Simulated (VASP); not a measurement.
# NiSe2 (Fm-3m) in VASP: further runs

NiSe2 is run at these levels: LDA+U; tasks: single point.

Program: VASP 6.6.1. These are calculated values, not measurements. Logs are shortened: lines on timing, memory, paths and dates and some standing lists are left out, and cuts for length are marked.

### 1 The cell of the first run

It takes space group Fm-3m (No. 225, cubic). The conventional cell has a = 5.896 Å, b = 5.896 Å, c = 5.896 Å, α = 90.00°, β = 90.00°, γ = 90.00°. Ni (site symmetry m-3m) has 8 Se at 2.55 Å within 3.4 Å. Within 3.4 Å of Se (site symmetry -43m) lie 4 Ni at 2.55 Å and 6 Se at 2.95 Å.

### 2 Single point, LDA+U, collinear spin, zero start

Contents of INCAR:

```
ALGO = Normal ; EDIFF = 1E-6
ENCUT = 600 ; GGA_COMPAT = F
ISIF = 2 ; ISMEAR = 0
ISPIN = 2 ; LASPH = T
LCHARG = T ; LDAU = T
LDAUJ = 0 0 ; LDAUL = 2 -1
LDAUPRINT = 1 ; LDAUTYPE = 2
LDAUU = 5 0 ; LELF = T
LMAXMIX = 4 ; LORBIT = 11
LREAL = F ; LVHAR = T
LWAVE = F ; MAGMOM = 0 0 0
NBANDS = 22 ; NELM = 200
NUPDOWN = 0.0 ; PREC = Accurate
SIGMA = 0.05
```

Contents of KPOINTS:

```
k-points
0
Gamma
  6 6 6
```

Contents of POSCAR:

```
NiSe2
1.0
    0.0000000000      2.9480161900      2.9480161900
    2.9480161900      0.0000000000      2.9480161900
    2.9480161900      2.9480161900      0.0000000000
Ni Se
1 2
Direct
    0.0000000000      0.0000000000      0.0000000000
    0.2500000000      0.2500000000      0.2500000000
    0.7500000000      0.7500000000      0.7500000000
```

Potentials or basis: VASP PAW LDA potentials, release 64 (Ni, Se).

Launch:

```sh
> cat potpaw_LDA.64/Ni/POTCAR potpaw_LDA.64/Se/POTCAR > POTCAR
> mpirun -np 1 vasp_std > vasp.out
```

OUTCAR:

```text
EDIFF = 1E-6
   ENCUT = 600
   ISIF = 2
   ISMEAR = 0
   ISPIN = 2
   LASPH = T
   LORBIT = 11
   LREAL = F
   NELM = 200
   NUPDOWN = 0.0
   PREC = Accurate

 ion  position               nearest neighbor table
   1  0.000  0.000  0.000-   3 2.55   3 2.55   3 2.55   2 2.55   2 2.55   2 2.55   3 2.55   2 2.55

   2  0.250  0.250  0.250-   1 2.55   1 2.55   1 2.55   1 2.55
   3  0.750  0.750  0.750-   1 2.55   1 2.55   1 2.55   1 2.55

  LATTYP: Found a face centered cubic cell.
 ALAT       =     5.8960323800

  Lattice vectors:

 A1 = (   0.0000000000,   2.9480161900,   2.9480161900)
 A2 = (   2.9480161900,   0.0000000000,   2.9480161900)
 A3 = (   2.9480161900,   2.9480161900,   0.0000000000)

Analysis of symmetry for initial positions (statically):
=====================================================================
 Subroutine PRICEL returns:
 Original cell was already a primitive cell.

 Routine SETGRP: Setting up the symmetry group for a
 face centered cubic supercell.

 Subroutine GETGRP returns: Found 48 space group operations
 (whereof 48 operations were pure point group operations)
 out of a pool of 48 trial point group operations.

The static configuration has the point symmetry O_h .

Analysis of symmetry for dynamics (positions and initial velocities):
=====================================================================
 Subroutine PRICEL returns:
 Original cell was already a primitive cell.

 Routine SETGRP: Setting up the symmetry group for a
 face centered cubic supercell.

 Subroutine GETGRP returns: Found 48 space group operations
 (whereof 48 operations were pure point group operations)
 out of a pool of 48 trial point group operations.

The dynamic configuration has the point symmetry O_h .

Analysis of structural, dynamic, and magnetic symmetry:
=====================================================================
 Subroutine PRICEL returns:
 Original cell was already a primitive cell.

 Routine SETGRP: Setting up the symmetry group for a
[... 171 lines left out ...]
  o =  0.8399  v =  0.0000  0.0000  0.0000  0.0000  0.0000  0.0000 -0.5734  0.0000  0.8193 -0.0000      0.0000  0.0000  0.0000  0.0000  0.0000  0.0000  0.0000  0.0000  0.0000  0.0000
  o =  0.9272  v =  0.0000  0.0000  0.0637  0.0000 -0.9980  0.0000  0.0000  0.0000  0.0000  0.0000      0.0000  0.0000  0.0000  0.0000  0.0000  0.0000  0.0000  0.0000  0.0000  0.0000
  o =  0.9272  v =  0.0000  0.0000  0.9980  0.0000  0.0637  0.0000  0.0000  0.0000  0.0000  0.0000      0.0000  0.0000  0.0000  0.0000  0.0000  0.0000  0.0000  0.0000  0.0000  0.0000
  o =  0.9272  v =  0.0000  0.0000  0.0000  0.0000  0.0000  0.0000  0.0000  0.4495  0.0000  0.8933      0.0000  0.0000  0.0000  0.0000  0.0000  0.0000  0.0000  0.0000  0.0000  0.0000
  o =  0.9272  v =  0.0000  0.0000  0.0000  0.0000  0.0000  0.0000  0.0000  0.8933  0.0000 -0.4495      0.0000  0.0000  0.0000  0.0000  0.0000  0.0000  0.0000  0.0000  0.0000  0.0000

 number of electron      21.9999993 magnetization       0.0000000

 Free energy of the ion-electron system (eV)
  ---------------------------------------------------
  ext. energy  EPLUGINS =         0.00000000
  ---------------------------------------------------
  free energy    TOTEN  =       -11.95071484 eV

  energy without entropy =      -11.94527534  energy(sigma->0) =      -11.94799509

 E-fermi :   6.8065     XC(G=0): -11.2231

 val. band max:        6.7960983414   @ k =  -0.3333   0.5000   0.1667
 cond. band min:       6.8286728590   @ k =  -0.3333   0.1667   0.0000
 fundamental gap:      0.0325745176
 Fermi energy:         6.8064947790

 spin component 1

 k-point     1 :       0.0000    0.0000    0.0000
  band No.  band energies     occupation
      1      -9.5730      1.00000
      2      -4.2914      1.00000
      3       1.2382      1.00000
      4       1.2382      1.00000
      5       1.2382      1.00000
      6       3.9168      1.00000
[... 389 lines left out ...]
     21      19.7996      0.00000
     22      20.3135      0.00000
 Fermi energy:         6.8064947920

 spin component 2

 k-point     1 :       0.0000    0.0000    0.0000
  band No.  band energies     occupation
      1      -9.5730      1.00000
      2      -4.2914      1.00000
      3       1.2382      1.00000
      4       1.2382      1.00000
      5       1.2382      1.00000
      6       3.9168      1.00000
[... 389 lines left out ...]
     21      19.7996      0.00000
     22      20.3135      0.00000

------------------------ aborting loop because EDIFF is reached ----------------------------------------

  FORCE on cell =-STRESS in cart. coord.  units (eV):
  Direction    XX          YY          ZZ          XY          YZ          ZX
  --------------------------------------------------------------------------------------
  -------------------------------------------------------------------------------------
  Total       -1.2025659     -1.2025659     -1.2025659     -0.0000000      0.0000000     -0.0000000
  in kB      -37.6010420    -37.6010420    -37.6010420     -0.0000000      0.0000000     -0.0000000
  external PRESSURE =     -37.6010420 kB  Pullay stress =       0.0000000 kB

 VOLUME and BASIS-vectors are now :
 -----------------------------------------------------------------------------
  energy-cutoff  :      600.00
  volume of cell :       51.24
      direct lattice vectors                 reciprocal lattice vectors
     0.000000000  2.948016190  2.948016190    -0.169605581  0.169605581  0.169605581
     2.948016190  0.000000000  2.948016190     0.169605581 -0.169605581  0.169605581
     2.948016190  2.948016190  0.000000000     0.169605581  0.169605581 -0.169605581

 POSITION                                       TOTAL-FORCE (eV/Angst)
 -----------------------------------------------------------------------------------
      0.00000      0.00000      0.00000        -0.000000     -0.000000     -0.000000
      1.47401      1.47401      1.47401        -0.000000     -0.000000      0.000000
      4.42202      4.42202      4.42202         0.000000      0.000000     -0.000000
 -----------------------------------------------------------------------------------
    total drift:                               -0.000000      0.000000      0.000000

  FREE ENERGIE OF THE ION-ELECTRON SYSTEM (eV)
  ---------------------------------------------------
  free  energy   TOTEN  =       -11.9507148359 eV

  energy  without entropy=      -11.9452753431  energy(sigma->0) =      -11.94799509

 total charge

# of ion       s       p       d       tot
------------------------------------------
    1        0.348   0.404   8.714   9.466
    2        1.542   2.115   0.067   3.724
    3        1.542   2.115   0.067   3.724
--------------------------------------------------
tot          3.432   4.633   8.849  16.914

 magnetization (x)

# of ion       s       p       d       tot
------------------------------------------
    1        0.000   0.000  -0.000  -0.000
    2        0.000   0.000  -0.000   0.000
    3        0.000   0.000  -0.000   0.000
--------------------------------------------------
tot          0.000   0.000  -0.000   0.000
```

OSZICAR:

```text
N       E                     dE             d eps       ncg     rms          rms(c)
DAV:   1     0.143621650758E+03    0.14362E+03   -0.10443E+04  1408   0.113E+03
DAV:   2     0.107120695115E+01   -0.14255E+03   -0.13356E+03  1468   0.256E+02
DAV:   3    -0.118532774461E+02   -0.12924E+02   -0.12582E+02  1682   0.791E+01
DAV:   4    -0.120859205337E+02   -0.23264E+00   -0.23223E+00  1632   0.998E+00
DAV:   5    -0.120891947401E+02   -0.32742E-02   -0.32740E-02  1702   0.124E+00    0.995E+00
DAV:   6    -0.121498814419E+02   -0.60687E-01   -0.14364E+00  1576   0.180E+01    0.666E+00
DAV:   7    -0.120068958122E+02    0.14299E+00   -0.13416E+00  1636   0.191E+01    0.504E+00
DAV:   8    -0.119499054158E+02    0.56990E-01   -0.29722E-01  1618   0.697E+00    0.377E-01
DAV:   9    -0.119505611315E+02   -0.65572E-03   -0.14270E-02  1612   0.912E-01    0.980E-02
DAV:  10    -0.119506807918E+02   -0.11966E-03   -0.59020E-04  1798   0.160E-01    0.388E-02
DAV:  11    -0.119507091938E+02   -0.28402E-04   -0.69142E-05  1864   0.583E-02    0.192E-02
DAV:  12    -0.119507145159E+02   -0.53220E-05   -0.89487E-06  1688   0.265E-02    0.698E-03
DAV:  13    -0.119507148359E+02   -0.32002E-06   -0.14036E-06  1162   0.957E-03
   1 F= -.11950715E+02 E0= -.11947995E+02  d E =-.543949E-02  mag=     0.0000
```

stdout:

```text
POSCAR found type information on POSCAR NiSe
 POSCAR found :  2 types and       3 ions
 scaLAPACK will be used
 LDA part: xc-table for (Slater(with rela. corr.)+CA(PZ))
 , standard interpolation
 POSCAR, INCAR and KPOINTS ok, starting setup
 FFT: planning ... GRIDC
 FFT: planning ... GRID_SOFT
 FFT: planning ... GRID
 WAVECAR not read
 entering main loop
```

Wall time 53 s (1 thread of Intel Xeon 8481C, shared host); peak memory 0.2 GiB.

What came out:

```yaml
Free_energy: -11.9507 eV
Pressure: -3.8 GPa
Net_moment: 0.00 μB per cell
Valence_electrons_inside_the_program's_atomic_spheres: Ni 9.47; Se 3.72
```

Eigenvalues of the final occupation matrices:
| site | spin | trace | eigenvalues |
| --- | --- | --- | --- |
| site 1 d | 1 | 4.37 | 0.84 0.84 0.84 0.93 0.93 |
| site 1 d | 2 | 4.37 | 0.84 0.84 0.84 0.93 0.93 |

Caveat: the cell stands under tension; the total moment is fixed, so each spin has its own Fermi level.

### 3 Single point, LDA+U, collinear spin, ferromagnetic start

Contents of INCAR:

```
SYSTEM = NiSe2
PREC = Accurate
ENCUT = 600
EDIFF = 1E-6
ISMEAR = 0
SIGMA = 0.05
LREAL = .False.
LASPH = .True.
NELM = 200
ALGO = Normal
ISIF = 2
LWAVE = .False.
LCHARG = .False.
ISPIN = 2
MAGMOM = 0.57 0.07 0.07
LORBIT = 11
LMAXMIX = 4
LDAU = .True.
LDAUTYPE = 2
LDAUL = 2 -1
LDAUU = 5 0
LDAUJ = 0 0
LDAUPRINT = 1
GGA = CA
NBANDS = 22
GGA_COMPAT = .False.
```

Contents of KPOINTS:

```
Automatic mesh
0
Gamma
  6 6 6
  0 0 0
```

POSCAR is that of step 2.

Potentials or basis: VASP PAW LDA potentials, release 64 (Ni, Se).

Launch:

```sh
> cat potpaw_LDA.64/Ni/POTCAR potpaw_LDA.64/Se/POTCAR > POTCAR
> mpirun -np 1 vasp_std > vasp.out
```

OUTCAR:

```text
SYSTEM = NiSe2
   PREC = Accurate
   ENCUT = 600
   EDIFF = 1E-6
   ISMEAR = 0
   LREAL = .False.
   LASPH = .True.
   NELM = 200
   ISIF = 2
   ISPIN = 2
   LORBIT = 11
   GGA = CA

 ion  position               nearest neighbor table
   1  0.000  0.000  0.000-   3 2.55   3 2.55   3 2.55   2 2.55   2 2.55   2 2.55   3 2.55   2 2.55

   2  0.250  0.250  0.250-   1 2.55   1 2.55   1 2.55   1 2.55
   3  0.750  0.750  0.750-   1 2.55   1 2.55   1 2.55   1 2.55

  LATTYP: Found a face centered cubic cell.
 ALAT       =     5.8960323800

[... 1048 lines left out ...]
 -----------------------------------------------------------------------------
  energy-cutoff  :      600.00
  volume of cell :       51.24
      direct lattice vectors                 reciprocal lattice vectors
     0.000000000  2.948016190  2.948016190    -0.169605581  0.169605581  0.169605581
     2.948016190  0.000000000  2.948016190     0.169605581 -0.169605581  0.169605581
     2.948016190  2.948016190  0.000000000     0.169605581  0.169605581 -0.169605581

 POSITION                                       TOTAL-FORCE (eV/Angst)
 -----------------------------------------------------------------------------------
      0.00000      0.00000      0.00000         0.000000      0.000000      0.000000
      1.47401      1.47401      1.47401        -0.000000     -0.000000      0.000000
      4.42202      4.42202      4.42202         0.000000      0.000000     -0.000000
 -----------------------------------------------------------------------------------
    total drift:                               -0.000000      0.000000      0.000000

  FREE ENERGIE OF THE ION-ELECTRON SYSTEM (eV)
  ---------------------------------------------------
  free  energy   TOTEN  =       -11.9940057558 eV

  energy  without entropy=      -11.9922804551  energy(sigma->0) =      -11.99314311

 total charge

# of ion       s       p       d       tot
------------------------------------------
    1        0.352   0.409   8.675   9.436
    2        1.542   2.125   0.067   3.733
    3        1.542   2.125   0.067   3.733
--------------------------------------------------
tot          3.435   4.659   8.809  16.902

 magnetization (x)

# of ion       s       p       d       tot
------------------------------------------
    1       -0.001  -0.003   0.577   0.572
    2        0.001   0.050   0.000   0.051
    3        0.001   0.050   0.000   0.051
--------------------------------------------------
tot          0.000   0.097   0.577   0.674
```

It took 44 s on 1 thread of Intel Xeon 8481C, shared host; peak memory 0.2 GiB.

What came out:

```yaml
Free_energy: -11.9940 eV
Pressure: -2.7 GPa
Net_moment: 0.71 μB per cell
Site_moments: Ni +0.57; Se +0.05 μB
Valence_electrons_inside_the_program's_atomic_spheres: Ni 9.44; Se 3.73
```

Eigenvalues of the final occupation matrices:
```csv
site,spin,trace,eigenvalues
site 1 d,1,4.64,0.92 0.92 0.92 0.94 0.94
site 1 d,2,4.07,0.74 0.74 0.74 0.92 0.92
```

Caveat: a cell with one magnetic atom can't hold antiferromagnetic order, which such compounds often take. The state reached can hang on the start; a lower one may exist.
